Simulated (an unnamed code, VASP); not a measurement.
## Mo: VASP beside the unnamed code

```xyz
2
Lattice="2.8170 0.0000 0.0000 -1.4085 2.4396 0.0000 0.0000 0.0000 4.5987" Properties=species:S:1:pos:R:3 pbc="T T T"
Mo    0.0000    1.6264    1.1497
Mo    1.4085    0.8132    3.4490
```

Alike in both runs: functional r2SCAN; k mesh 6 × 6 × 4; occupations gaussian, width 0.1 eV; no spin polarisation.

The unnamed code relaxed the structure, and its values are those at the end. VASP's run is a single point on that final structure, the one shown.

|  | VASP | unnamed code |
| --- | --- | --- |
| version | VASP 6.6.1 | unnamed code |
| potentials or method | VASP PAW PBE potentials, release 64 (Mo_sv) | scalar-relativistic, plane waves, PAW |
| plane-wave cutoff (eV) | 550 | 500 |
| valence electrons in the cell | 28 | 28 |

```csv
,VASP,unnamed code,unnamed code less VASP
gap on the k mesh at the Fermi level (eV),none,none,-
pressure (GPa),0.9,-0.1,-0.98
```

VASP's potentials were made for PBE, not for r2SCAN. A gap of «none» marks a metal or a gap that the smearing closes. The functional is the same, so the differences come from potentials, cutoffs and numerics.

The k mesh is coarse, so the values compare programs but aren't converged.
